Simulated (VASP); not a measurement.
A run of VASP 6.6.1 is set up as follows.

Contents of INCAR:

```
PREC = Accurate
ENCUT = 500
EDIFF = 1E-6
ISMEAR = 0
SIGMA = 0.1
LREAL = False
LASPH = True
NELM = 200
ALGO = Normal
ISIF = 2
LWAVE = False
LCHARG = False
GGA = PE
NBANDS = 38
GGA_COMPAT = False
LMAXMIX = 6
```

The input KPOINTS:

```
regular mesh
0
Gamma
  12 12 4
```

The input POSCAR:

```
NdBi2S3
1.0
    4.5156284828      0.0000000000      0.0000000000
   -2.2578142414      3.9106489801      0.0000000000
    0.0000000000      0.0000000000      9.1819405179
Nd Bi S
1 2 3
Direct
    0.0000000000      0.0000000000      0.0000000000
    0.3333333333      0.6666666667      0.3746008484
    0.6666666667      0.3333333333      0.6253991516
    0.3333333333      0.6666666667      0.8525421401
    0.6666666667      0.3333333333      0.1474578599
    0.0000000000      0.0000000000      0.5000000000
```

Potentials or basis: VASP PAW PBE potentials, release 64 (Nd_3, Bi_d, S), 4f in core.

Launch:

```console
$ cat potpaw_PBE.64/Nd_3/POTCAR potpaw_PBE.64/Bi_d/POTCAR potpaw_PBE.64/S/POTCAR > POTCAR
$ mpirun -np 1 vasp_std > vasp.out
```

Q: What does it give for the band gap on the k mesh?

A: Zero (an odd number of electrons rules out a gap without spin polarisation).

Q: Predict the pressure.

A: -0.1 GPa.

Forces on the atoms (eV/Å):
```
Nd   0.000  0.000  0.000
Bi   0.000  0.000 -0.008
Bi   0.000  0.000  0.008
S    0.000  0.000  0.002
S    0.000  0.000 -0.002
S    0.000  0.000  0.000
```

Caveat: spin-orbit coupling is left out, which moves the levels of the heavy elements; the 4f electrons are frozen in the core, so they carry no moment and show no levels; an odd number of electrons without spin polarisation forces a metal; a magnetic or distorted state may lie lower; the run has no spin polarisation. With open d or f shells a metallic result of PBE can be an artefact of self-interaction; +U or a hybrid may open a gap.

The PBE single point behind this (6 atoms in its input) took 3.5 min of wall time on one MPI rank of Intel Xeon 6975P-C (Granite Rapids). The host was shared, so the time is rough.
